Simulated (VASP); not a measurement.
Wanted: the native input for a VASP 6.6.1 run.

```yaml
Task: single point
Functional: PBEsol
Potentials_or_basis: VASP PAW PBE potentials, release 64 (Mg_sv, O)
Cutoff: 840 eV
k_mesh: 12 × 12 × 12
Occupations: gaussian, width 0.05 eV
Spin: no spin polarisation
Dipole_correction: no
Further_INCAR_settings: ALGO = Normal; EDIFF = 1e-06; NBANDS = 18
```

The structure of MgO2 lies in POSCAR:

```
MgO2
1.0
    1.5838234698      0.9144209066      3.4573706250
   -1.5838234698      0.9144209066      3.4573706250
    0.0000000000     -1.8288418132      3.4573706250
Mg O
1 2
Direct
    0.0000000000      0.0000000000      0.0000000000
    0.4291433728      0.4291433728      0.4291433728
    0.5708566272      0.5708566272      0.5708566272
```

One way to write it, as run:

INCAR

```
ALGO     = Normal         # electronic algorithm
EDIFF    = 1E-6           # SCF threshold, eV
ENCUT    = 840            # plane-wave cutoff, eV
GGA      = PS             # functional
GGA_COMPAT= F            
ISIF     = 2              # what is computed and relaxed
ISMEAR   = 0              # smearing method
LASPH    = T              # aspherical terms in the spheres
LCHARG   = T              # write CHGCAR
LELF     = T              # ELF
LREAL    = F              # projectors in reciprocal space
LVHAR    = T            
LWAVE    = F              # write WAVECAR
NBANDS   = 18             # bands
NELM     = 120            # most SCF steps
PREC     = Accurate       # precision mode
SIGMA    = 0.05           # smearing width, eV
```

KPOINTS

```
k-points
0
Gamma
  12 12 12
```

Potentials or basis: VASP PAW PBE potentials, release 64 (Mg_sv, O).

Run with:

```sh
$ cat potpaw_PBE.64/Mg_sv/POTCAR potpaw_PBE.64/O/POTCAR > POTCAR
$ mpirun -np 1 vasp_std > vasp.out
```

It gave:

```yaml
Pressure: 0.4 GPa
Largest_force: 0.135 eV/Å
Band_gap_on_the_k_mesh: 2.45 eV
```

Caveat: the PAW data sets were made with another functional, which shifts forces and pressure a little.

Wall time 4.7 min on 1 thread of Intel(R) Xeon(R) Platinum 8375C CPU @ 2.90GHz (Ice Lake) (shared host), peak memory 0.36 GiB.
